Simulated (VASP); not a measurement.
# Cr (Fm-3m) in VASP: a series of runs

Runs on Cr. Level: PBE. Tasks: single point.

Everything below comes from runs of VASP 6.6.1. Logs are shortened: lines on timing, memory, paths and dates and some standing lists are left out, and cuts for length are marked.

## 1. The cell of the first run

Symmetry: Fm-3m, No. 225, cubic system. Conventional cell: a = 3.623 Å, b = 3.623 Å, c = 3.623 Å, α = 90.00°, β = 90.00°, γ = 90.00°. Cr (site symmetry m-3m) has 12 Cr at 2.56 Å within 3.4 Å.

This isn't the form of Cr at room conditions, which is bcc.

## 2. Single point, PBE

File INCAR:

```
SYSTEM = Cr
ALGO = Normal
EDIFF = 1E-6
ENCUT = 500
GGA = PE
GGA_COMPAT = .False.
ISIF = 2
ISMEAR = -1
LASPH = .True.
LCHARG = .True.
LELF = .True.
LREAL = .False.
LVHAR = .True.
LWAVE = .False.
NBANDS = 12
NELM = 120
PREC = Accurate
SIGMA = 0.06122561905347299
```

File KPOINTS:

```
k-points
0
Gamma
  26 26 26
  0 0 0
```

File POSCAR:

```
Cr
1.0
    0.0000000000      1.8117406411      1.8117406411
    1.8117406411      0.0000000000      1.8117406411
    1.8117406411      1.8117406411      0.0000000000
Cr
1
Direct
    0.0000000000      0.0000000000      0.0000000000
```

Potentials or basis: VASP PAW PBE potentials, release 64 (Cr_pv).

On the command line:

```sh
$ cat potpaw_PBE.64/Cr_pv/POTCAR > POTCAR
$ mpirun -np 1 vasp_std > vasp.out
```

OUTCAR:

```text
SYSTEM = Cr
   EDIFF = 1E-6
   ENCUT = 500
   GGA = PE
   ISIF = 2
   ISMEAR = -1
   LASPH = .True.
   LREAL = .False.
   NELM = 120
   PREC = Accurate

 ion  position               nearest neighbor table
   1  0.000  0.000  0.000-

  LATTYP: Found a face centered cubic cell.
 ALAT       =     3.6234812822

  Lattice vectors:

 A1 = (   0.0000000000,   1.8117406411,   1.8117406411)
 A2 = (   1.8117406411,   0.0000000000,   1.8117406411)
 A3 = (   1.8117406411,   1.8117406411,   0.0000000000)

Analysis of symmetry for initial positions (statically):
=====================================================================
 Subroutine PRICEL returns:
 Original cell was already a primitive cell.

 Routine SETGRP: Setting up the symmetry group for a
 face centered cubic supercell.

 Subroutine GETGRP returns: Found 48 space group operations
 (whereof 48 operations were pure point group operations)
 out of a pool of 48 trial point group operations.

The static configuration has the point symmetry O_h .

Analysis of symmetry for dynamics (positions and initial velocities):
=====================================================================
 Subroutine PRICEL returns:
 Original cell was already a primitive cell.

 Routine SETGRP: Setting up the symmetry group for a
 face centered cubic supercell.

 Subroutine GETGRP returns: Found 48 space group operations
 (whereof 48 operations were pure point group operations)
 out of a pool of 48 trial point group operations.

The dynamic configuration has the point symmetry O_h .

 Subroutine INISYM returns: Found 48 space group operations
 (whereof 48 operations are pure point group operations),
 and found     1 'primitive' translations

----------------------------------------------------------------------------------------

                                     Primitive cell

  volume of cell :      11.8937

  direct lattice vectors                    reciprocal lattice vectors
     0.000000000  1.811740641  1.811740641    -0.275977692  0.275977692  0.275977692
     1.811740641  0.000000000  1.811740641     0.275977692 -0.275977692  0.275977692
     1.811740641  1.811740641  0.000000000     0.275977692  0.275977692 -0.275977692

  length of vectors
     2.562188186  2.562188186  2.562188186     0.478007384  0.478007384  0.478007384

  position of ions in fractional coordinates (direct lattice)
     0.000000000  0.000000000  0.000000000

  ion indices of the primitive-cell ions
   primitive index   ion index
                 1           1

----------------------------------------------------------------------------------------

 KPOINTS: k-points

Automatic generation of k-mesh.
 Grid dimensions read from file:
 generate k-points for:   26   26   26

 Generating k-lattice:

  Cartesian coordinates                     Fractional coordinates (reciprocal lattice)
    -0.010614527  0.010614527  0.010614527     0.038461538  0.000000000  0.000000000
     0.010614527 -0.010614527  0.010614527     0.000000000  0.038461538  0.000000000
     0.010614527  0.010614527 -0.010614527     0.000000000  0.000000000  0.038461538

  Length of vectors
     0.018384899  0.018384899  0.018384899

  Shift w.r.t. Gamma in fractional coordinates (k-lattice)
     0.000000000  0.000000000  0.000000000

 Subroutine IBZKPT returns following result:
 ===========================================

 Found    511 irreducible k-points:

 Following reciprocal coordinates:
            Coordinates               Weight
  0.000000  0.000000  0.000000      1.000000
  0.038462  0.000000  0.000000      8.000000
  0.076923  0.000000  0.000000      8.000000
  0.115385  0.000000  0.000000      8.000000
  0.153846  0.000000  0.000000      8.000000
  0.192308  0.000000  0.000000      8.000000
[... 16 lines left out ...]
  0.346154  0.038462  0.000000     24.000000
  0.384615  0.038462  0.000000     24.000000
 [... further k-points ...]
   k-points           NKPTS =    511   k-points in BZ     NKDIM =    511   number of bands    NBANDS=     12
   number of dos      NEDOS =    301   number of ions     NIONS =      1
   total plane-waves  NPLWV =   8000
   dimension x,y,z NGX =    20 NGY =   20 NGZ =   20
   dimension x,y,z NGXF=    40 NGYF=   40 NGZF=   40
   ions per type =               1
   NGX,Y,Z   is equivalent  to a cutoff of  12.98, 12.98, 12.98 a.u.
   NGXF,Y,Z  is equivalent  to a cutoff of  25.95, 25.95, 25.95 a.u.
 SYSTEM =  Cr
   PREC   = accura    normal or accurate (medium, high low for compatibility)
   ISTART =      0    job   : 0-new  1-cont  2-samecut
   ICHARG =      2    charge: 1-file 2-atom 10-const
   ISPIN  =      1    spin polarized calculation?
   LNONCOLLINEAR =      F non collinear calculations
   LSORBIT =      F    spin-orbit coupling
   LASPH  =      T    aspherical Exc in radial PAW
   ENCUT  =  500.0 eV  36.75 Ry    6.06 a.u.   4.67  4.67  4.67*2*pi/ulx,y,z
   NELM   =    120;   NELMIN=  2; NELMDL= -5     # of ELM steps
   EDIFF  = 0.1E-05   stopping-criterion for ELM
   LREAL  =      F    real-space projection
   EDIFFG = 0.1E-04   stopping-criterion for IOM
   NSW    =      0    number of steps for IOM
   IBRION =     -1    ionic relax: 0-MD 1-quasi-New 2-CG
   NFREE  =      0    steps in history (QN), initial steepest desc. (CG)
   ISIF   =      2    stress and relaxation
   ISYM   =      2    0-nonsym 1-usesym 2-fastsym
   POTIM  = 0.5000    time-step for ionic-motion
   TEBEG  =    0.0;   TEEND  =   0.0 temperature during run
   PSTRESS=    0.0 pullay stress
   NELECT =      12.0000    total number of electrons
   NUPDOWN=      -1.0000    fix difference up-down
   EMIN   =  10.00;   EMAX   =-10.00  energy-range for DOS
   EFERMI =   0.00;   METHOD = LEGACY
   ISMEAR =    -1;   SIGMA  =   0.06  broadening in eV -4-tet -1-fermi 0-gaus
   EFERMI_NEDOS =   21; number of points for ismear=-14 and -15
   IALGO  =     38    algorithm
   IMIX   =      4    mixing-type and parameters
     AMIX     =   0.40;   BMIX     =  1.00
     AMIX_MAG =   1.60;   BMIX_MAG =  1.00
  volume/ion in A,a.u.               =      11.89        80.26
  Fermi-wavevector in a.u.,A,eV,Ry     =   1.641960  3.102854 36.681748  2.696032
  Thomas-Fermi vector in A             =   2.732343
   LORBIT       =      0    0 simple, 1 ext, 2 COOP (PROOUT), +10 PAW based schemes
[... 43 lines left out ...]

 k-point     2 :       0.0385    0.0000    0.0000
  band No.  band energies     occupation
      1     -32.0688      2.00000
      2     -32.0577      2.00000
      3     -32.0577      2.00000
      4       2.8783      2.00000
      5       9.8598      1.99883
      6       9.9093      1.99737
      7       9.9093      1.99737
      8      11.6309      0.00000
      9      11.6309      0.00000
     10      17.8356      0.00000
     11      30.1364      0.00000
     12      35.1161      0.00000

 k-point     3 :       0.0769    0.0000    0.0000
  band No.  band energies     occupation
      1     -32.1059      2.00000
      2     -32.0624      2.00000
      3     -32.0624      2.00000
      4       3.0570      2.00000
      5       9.7767      1.99970
      6       9.9667      1.99331
      7       9.9667      1.99331
      8      11.5999      0.00000
      9      11.5999      0.00000
     10      17.8355      0.00000
     11      30.1767      0.00000
     12      33.8672      0.00000

 k-point     4 :       0.1154    0.0000    0.0000
  band No.  band energies     occupation
      1     -32.1652      2.00000
      2     -32.0699      2.00000
      3     -32.0699      2.00000
      4       3.3473      2.00000
      5       9.6519      1.99996
      6      10.0492      1.97450
      7      10.0492      1.97450
      8      11.5633      0.00000
      9      11.5633      0.00000
     10      17.8355      0.00000
     11      30.0901      0.00000
     12      32.5752      0.00000

 k-point     5 :       0.1538    0.0000    0.0000
  band No.  band energies     occupation
      1     -32.2427      2.00000
      2     -32.0797      2.00000
      3     -32.0797      2.00000
      4       3.7368      2.00000
      5       9.5051      2.00000
      6      10.1345      1.90102
      7      10.1345      1.90102
      8      11.5448      0.00000
      9      11.5448      0.00000
     10      17.8353      0.00000
     11      29.5262      0.00000
     12      31.6858      0.00000

 k-point     6 :       0.1923    0.0000    0.0000
  band No.  band energies     occupation
      1     -32.3336      2.00000
      2     -32.0913      2.00000
      3     -32.0913      2.00000
      4       4.2060      2.00000
      5       9.3627      2.00000
      6      10.1924      1.76388
      7      10.1924      1.76388
      8      11.5756      0.00000
      9      11.5756      0.00000
     10      17.8352      0.00000
     11      28.3643      0.00000
     12      31.2958      0.00000

 k-point     7 :       0.2308    0.0000    0.0000
  band No.  band energies     occupation
      1     -32.4324      2.00000
      2     -32.1039      2.00000
      3     -32.1039      2.00000
      4       4.7242      2.00000
      5       9.2591      2.00000
      6      10.1981      1.74363
      7      10.1981      1.74363
      8      11.6795      0.00000
      9      11.6795      0.00000
     10      17.8350      0.00000
     11      26.9696      0.00000
     12      31.0160      0.00000

 k-point     8 :       0.2692    0.0000    0.0000
  band No.  band energies     occupation
      1     -32.5332      2.00000
      2     -32.1169      2.00000
      3     -32.1169      2.00000
      4       5.2452      2.00000
      5       9.2391      2.00000
      6      10.1513      1.87192
      7      10.1513      1.87192
      8      11.8534      0.00000
      9      11.8534      0.00000
     10      17.8347      0.00000
     11      25.5358      0.00000
     12      30.6796      0.00000
[... 166 lines left out ...]
 k-point    20 :       0.2308    0.0385    0.0000
  band No.  band energies     occupation
      1     -32.4009      2.00000
      2     -32.1107      2.00000
      3     -32.0976      2.00000
      4       4.5950      2.00000
      5       9.2465      2.00000
      6      10.2077      1.70655
      7      10.2326      1.58931
      8      11.4919      0.00000
      9      11.7898      0.00000
     10      17.8351      0.00000
     11      27.4770      0.00000
     12      31.0558      0.00000

 k-point    21 :       0.2692    0.0385    0.0000
  band No.  band energies     occupation
      1     -32.5005      2.00000
      2     -32.1239      2.00000
      3     -32.1107      2.00000
      4       5.1199      2.00000
      5       9.1901      2.00000
      6      10.1581      1.85780
      7      10.2054      1.71571
      8      11.6625      0.00000
      9      11.9454      0.00000
     10      17.8347      0.00000
     11      26.0429      0.00000
     12      30.7472      0.00000

 k-point    22 :       0.3077    0.0385    0.0000
  band No.  band energies     occupation
      1     -32.5982      2.00000
      2     -32.1364      2.00000
      3     -32.1242      2.00000
      4       5.6082      2.00000
      5       9.2479      2.00000
      6      10.0697      1.96456
      7      10.1388      1.89421
      8      11.8987      0.00000
      9      12.1445      0.00000
     10      17.8343      0.00000
     11      24.6202      0.00000
     12      30.3800      0.00000

 k-point    23 :       0.3462    0.0385    0.0000
  band No.  band energies     occupation
      1     -32.6884      2.00000
      2     -32.1474      2.00000
      3     -32.1373      2.00000
      4       5.9961      2.00000
      5       9.4635      2.00000
      6       9.9709      1.99284
      7      10.0528      1.97296
      8      12.1678      0.00000
      9      12.3580      0.00000
     10      17.8336      0.00000
     11      23.2558      0.00000
     12      29.9946      0.00000

 k-point    24 :       0.3846    0.0385    0.0000
  band No.  band energies     occupation
      1     -32.7662      2.00000
      2     -32.1565      2.00000
      3     -32.1492      2.00000
      4       6.2484      2.00000
      5       9.7909      1.99962
      6       9.9275      1.99647
      7       9.9652      1.99347
      8      12.4420      0.00000
      9      12.5567      0.00000
     10      17.8326      0.00000
     11      21.9976      0.00000
     12      29.6388      0.00000

 [... further k-points ...]
[... 5 lines left out ...]
  --------------------------------------------------------------------------------------
  -------------------------------------------------------------------------------------
  Total       -0.0535768     -0.0535768     -0.0535768      0.0000000      0.0000000     -0.0000000
  in kB       -7.2172071     -7.2172071     -7.2172071      0.0000000      0.0000000     -0.0000000
  external PRESSURE =      -7.2172071 kB  Pullay stress =       0.0000000 kB

 VOLUME and BASIS-vectors are now :
 -----------------------------------------------------------------------------
  energy-cutoff  :      500.00
  volume of cell :       11.89
      direct lattice vectors                 reciprocal lattice vectors
     0.000000000  1.811740641  1.811740641    -0.275977692  0.275977692  0.275977692
     1.811740641  0.000000000  1.811740641     0.275977692 -0.275977692  0.275977692
     1.811740641  1.811740641  0.000000000     0.275977692  0.275977692 -0.275977692

 POSITION                                       TOTAL-FORCE (eV/Angst)
 -----------------------------------------------------------------------------------
      0.00000      0.00000      0.00000         0.000000      0.000000     -0.000000
 -----------------------------------------------------------------------------------
    total drift:                                0.000000      0.000000      0.000000

  FREE ENERGIE OF THE ION-ELECTRON SYSTEM (eV)
  ---------------------------------------------------
  free  energy   TOTEN  =        -9.1337951695 eV

  energy  without entropy=       -9.1108179833  energy(sigma->0) =       -9.12230658
```

Wall time 27 s (1 thread of Intel Xeon 6975P-C (Granite Rapids), shared host); peak memory 0.18 GiB.

What came out:

- Free energy: -9.1338 eV
- Pressure: -0.7 GPa
- Band gap on the k mesh: zero (bands 6 and 7 overlap by 2.92 eV)

Levels at points of the mesh, in eV from the Fermi level:
```csv
k point,band 4,band 5,band 6,band 7,band 8,band 9
"(0.00, 0.00, 0.00)",-7.50,-0.43,-0.43,-0.43,1.33,1.33
"(0.50, 0.00, 0.00)",-3.90,-0.55,-0.55,0.82,2.52,2.52
"(0.50, 0.50, 0.00)",-4.10,-3.26,2.49,2.83,2.83,3.70
```

Caveat: the run has no spin polarisation. Spin polarisation is off, so any magnetic state and its effect on volume and gap are missing.

## 3. Single point, PBE

This run uses another cell than the first one, of 12.13 Å³/atom.

File INCAR:

```
ALGO = Normal
EDIFF = 1E-6
ENCUT = 500
GGA = PE
GGA_COMPAT = False
ISIF = 2
ISMEAR = -1
LASPH = True
LCHARG = False
LREAL = False
LWAVE = False
NBANDS = 12
NELM = 120
PREC = Accurate
SIGMA = 0.06122561905347299
```

File KPOINTS:

```
k-points
0
Gamma
  26 26 26
```

File POSCAR:

```
Cr
1.0
    0.0000000000      1.8237392731      1.8237392731
    1.8237392731      0.0000000000      1.8237392731
    1.8237392731      1.8237392731      0.0000000000
Cr
1
Direct
    0.0000000000      0.0000000000      0.0000000000
```

Potentials or basis: VASP PAW PBE potentials, release 64 (Cr_pv).

On the command line:

```sh
$ cat potpaw_PBE.64/Cr_pv/POTCAR > POTCAR
$ mpirun -np 1 vasp_std > vasp.out
```

It took 25 s on 1 thread of Intel Xeon 6975P-C (Granite Rapids), shared host; peak memory 0.18 GiB.

The run converged. Its results:

```
Free energy            : -9.1296 eV
Pressure               : -5.2 GPa
Band gap on the k mesh : zero (bands 6 and 7 overlap by 2.84 eV)
```

Levels at points of the mesh, in eV from the Fermi level:
```
           k point  band 3  band 4  band 5  band 6  band 7  band 8  band 9  band 10
(0.00, 0.00, 0.00)  -42.41   -7.43   -0.41   -0.41   -0.41    1.29    1.29     7.50
(0.50, 0.00, 0.00)  -42.51   -3.82   -0.53   -0.53    0.78    2.45    2.45     7.49
(0.50, 0.50, 0.00)  -42.68   -3.99   -3.17    2.43    2.76    2.76    3.61     7.49
```

Caveat: the cell stands under tension; the run has no spin polarisation. Spin polarisation is off, so any magnetic state and its effect on volume and gap are missing.

## 4. Single point, PBE

This run uses another cell than the first one, of 12.37 Å³/atom.

File INCAR:

```
PREC = Accurate ; ENCUT = 500
EDIFF = 1E-6 ; ISMEAR = -1
SIGMA = 0.06122561905347299 ; LREAL = False
LASPH = True ; NELM = 120
ALGO = Normal ; ISIF = 2
LWAVE = False ; LCHARG = True
GGA = PE ; LELF = True
LVHAR = True ; NBANDS = 12
GGA_COMPAT = False
```

File KPOINTS:

```
Automatic mesh
0
Gamma
  26 26 26
```

File POSCAR:

```
Cr
1.0
    0.0000000000      1.8355820678      1.8355820678
    1.8355820678      0.0000000000      1.8355820678
    1.8355820678      1.8355820678      0.0000000000
Cr
1
Direct
    0.0000000000      0.0000000000      0.0000000000
```

On the command line:

```sh
$ cat potpaw_PBE.64/Cr_pv/POTCAR > POTCAR
$ mpirun -np 1 vasp_std > vasp.out
```

It took 30 s on 1 thread of Intel Xeon 6975P-C (Granite Rapids), shared host; peak memory 0.18 GiB.

Results (log left out):

- Free energy: -9.1192 eV
- Pressure: -9.2 GPa
- Band gap on the k mesh: zero (bands 6 and 7 overlap by 2.76 eV)

Levels at points of the mesh, in eV from the Fermi level:
| k point | band 2 | band 3 | band 4 | band 5 | band 6 | band 7 | band 8 | band 9 | band 10 | band 11 |
| --- | --- | --- | --- | --- | --- | --- | --- | --- | --- | --- |
| (0.00, 0.00, 0.00) | -42.44 | -42.44 | -7.36 | -0.40 | -0.40 | -0.40 | 1.26 | 1.26 | 7.48 | 19.54 |
| (0.50, 0.00, 0.00) | -42.54 | -42.54 | -3.74 | -0.51 | -0.51 | 0.75 | 2.39 | 2.39 | 7.46 | 8.90 |
| (0.50, 0.50, 0.00) | -42.70 | -42.70 | -3.89 | -3.08 | 2.36 | 2.68 | 2.68 | 3.52 | 7.47 | 11.85 |

Caveat: the cell stands under tension; the run has no spin polarisation.

## 5. Single point, PBE

This run uses another cell than the first one, of 12.37 Å³/atom.

File INCAR:

```
SYSTEM = Cr
PREC = Accurate
ENCUT = 500
EDIFF = 1E-6
ISMEAR = -1
SIGMA = 0.06122561905347299
LREAL = .False.
LASPH = .True.
NELM = 120
ALGO = Normal
ISIF = 2
LWAVE = .False.
LCHARG = .False.
GGA = PE
NBANDS = 12
GGA_COMPAT = .False.
```

File KPOINTS:

```
Automatic mesh
0
Gamma
  26 26 26
  0 0 0
```

POSCAR is that of step 4.

On the command line:

```sh
$ cat potpaw_PBE.64/Cr_pv/POTCAR > POTCAR
$ mpirun -np 1 vasp_std > vasp.out
```

It took 25 s on 1 thread of Intel Xeon 6975P-C (Granite Rapids), shared host; peak memory 0.18 GiB.

Results (log left out):

- Free energy: -9.1192 eV
- Pressure: -9.2 GPa
- Band gap on the k mesh: zero (bands 6 and 7 overlap by 2.76 eV)

Levels at points of the mesh, in eV from the Fermi level:
```
           k point  band 2  band 3  band 4  band 5  band 6  band 7  band 8  band 9  band 10  band 11
(0.00, 0.00, 0.00)  -42.44  -42.44   -7.36   -0.40   -0.40   -0.40    1.26    1.26     7.48    19.54
(0.50, 0.00, 0.00)  -42.54  -42.54   -3.74   -0.51   -0.51    0.75    2.39    2.39     7.46     8.90
(0.50, 0.50, 0.00)  -42.70  -42.70   -3.89   -3.08    2.36    2.68    2.68    3.52     7.47    11.85
```

Caveat: the cell stands under tension; the run has no spin polarisation.

## 6. Overview

```csv
cell,gap on the mesh (eV),pressure (GPa)
"a = 2.562 Å, angles 60.0°, 1 atom",none,-0.7
"a = 2.579 Å, angles 60.0°, 1 atom",none,-5.2
"a = 2.596 Å, angles 60.0°, 1 atom",none,-9.2
```

Alike in all rows: task single point; level PBE; potentials or basis VASP PAW PBE potentials, release 64 (Cr_pv); no spin polarisation; k mesh 26 × 26 × 26; cutoff (eV) 500; smearing fermi-dirac 0.0612256 eV.

Caveats: the run has no spin polarisation; the cell stands under tension (at least some runs).

Absolute energies hang on the potentials; compare differences alone.
